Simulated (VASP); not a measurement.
Be7Te: relaxation of cell and atoms with PBE

The system is Be7Te.

```
Be Te
1.0
     5.38617    0.00000    0.00000
    -2.69309    4.66456    0.00000
     0.00000    0.00000    4.33917
Be Te
7 1
Direct
  0.99961 0.49980 0.00000
  0.50020 0.00039 0.00000
  0.50020 0.49980 0.00000
  0.16493 0.83507 0.50000
  0.16493 0.32986 0.50000
  0.67014 0.83507 0.50000
  0.66667 0.33333 0.50000
  0.00000 0.00000 0.00000
```

The cell was generated, and may not be a known phase.

```json
{
  "Program": "VASP 6.6.1",
  "Task": "relaxation of cell and atoms",
  "Functional": "PBE",
  "Potentials or basis": "VASP PAW PBE potentials, release 64 (Be, Te)",
  "Cutoff": "600 eV",
  "k mesh": "4 × 4 × 4",
  "Occupations": "gaussian, width 0.2 eV",
  "Spin": "no spin polarisation",
  "Dipole correction": "no",
  "Further INCAR settings": "ALGO = Normal; EDIFF = 1e-07; IBRION = 2; EDIFFG = -0.08; NSW = 36; ISIF = 3"
}
```

- Relaxed volume: 11.48 Å³/atom
- Relaxed cell: a = 5.408 Å, b = 5.408 Å, c = 3.626 Å, α = 90.00°, β = 90.00°, γ = 120.00°
- Space group after relaxing (to 0.1 Å): P-6m2 (No. 187)
- Energy gained by relaxing: 259.2 meV/atom
- Ionic steps: 16
- Pressure after relaxing: -0.3 GPa
- Largest force after relaxing: 0.064 eV/Å
- Band gap on the k mesh: zero (bands 10 and 11 overlap by 1.85 eV)

Forces in eV/Å, atoms in the order of the input:
```
Be  -0.055 -0.032  0.000
Be   0.000  0.064  0.000
Be   0.055 -0.032  0.000
Be   0.013 -0.008  0.000
Be   0.000  0.015  0.000
Be  -0.013 -0.008  0.000
Be   0.000  0.000  0.000
Te   0.000  0.000  0.000
```

Stress tensor (GPa, compression positive):
```
-0.50  0.00  0.00
 0.00 -0.50  0.00
 0.00  0.00 -0.05
```

Step by step:
```tsv
step	energy change (eV)	largest force (eV/Å)	pressure (GPa)	volume (Å³)
1	0.0000	1.2297	-12.16	109.02
2	-1.0907	1.4521	-4.12	93.50
3	-1.2641	1.4818	2.92	86.29
4	-1.6215	0.8518	3.36	85.53
5	-1.7563	0.2214	5.02	84.75
6	-1.8640	0.2315	-0.47	90.10
7	-1.8656	0.2317	-1.19	90.96
8	-1.9048	0.2193	-0.92	91.12
9	-2.0236	0.1766	-0.29	91.49
10	-1.7580	2.0198	2.98	91.69
11	-2.0368	0.6116	0.23	91.60
12	-2.0393	0.5007	0.09	91.57
13	-2.0578	0.4121	0.03	91.73
14	-2.0607	0.3656	0.06	91.82
15	-2.0703	0.1798	-0.14	91.83
16	-2.0738	0.0640	-0.35	91.84
```

Final structure:
```cif
data_structure
_symmetry_space_group_name_H-M 'P 1'
_symmetry_Int_Tables_number 1
_cell_length_a 5.4080
_cell_length_b 5.4080
_cell_length_c 3.6260
_cell_angle_alpha 90.000
_cell_angle_beta 90.000
_cell_angle_gamma 120.000
_cell_volume 91.84
loop_
_atom_site_label
_atom_site_type_symbol
_atom_site_fract_x
_atom_site_fract_y
_atom_site_fract_z
_atom_site_occupancy
Be1 Be 0.96213 0.48107 0.00000 1
Be2 Be 0.51893 0.03787 0.00000 1
Be3 Be 0.51893 0.48107 0.00000 1
Be4 Be 0.20717 0.79283 0.50000 1
Be5 Be 0.20717 0.41435 0.50000 1
Be6 Be 0.58565 0.79283 0.50000 1
Be7 Be 0.66667 0.33333 0.50000 1
Te1 Te 0.00000 0.00000 0.00000 1
```

Levels at points of the mesh, in eV from the Fermi level:
| k point | band 6 | band 7 | band 8 | band 9 | band 10 | band 11 | band 12 | band 13 | band 14 | band 15 |
| --- | --- | --- | --- | --- | --- | --- | --- | --- | --- | --- |
| (0.00, 0.00, 0.00) | -4.43 | -4.43 | -3.68 | 0.85 | 0.86 | 2.70 | 2.70 | 3.26 | 3.78 | 4.17 |
| (0.50, 0.00, 0.00) | -2.61 | -1.84 | -1.49 | -1.32 | -0.34 | 0.26 | 0.92 | 1.44 | 2.08 | 2.49 |
| (0.00, 0.00, 0.50) | -4.70 | -3.45 | -3.34 | -3.34 | -1.15 | -0.99 | -0.99 | -0.77 | -0.77 | 6.14 |
| (0.50, 0.00, 0.50) | -4.84 | -4.45 | -3.81 | -0.56 | 0.43 | 0.67 | 0.90 | 1.33 | 2.69 | 2.93 |

Run time: 6.9 min on 1 thread of Intel Xeon 8481C, with other jobs on the host, peak memory 0.29 GiB.

Caveat: the k points lie up to 0.43 Å⁻¹ apart in the final cell, too coarse for converged energies and pressures of a metal; the volume moved by over 15 % at a fixed basis, so the end points are rough; spin-orbit coupling is left out, which moves the levels of the heavy elements; the relaxation stopped at a loose force limit of 0.08 eV/Å, so its end isn't a converged minimum.
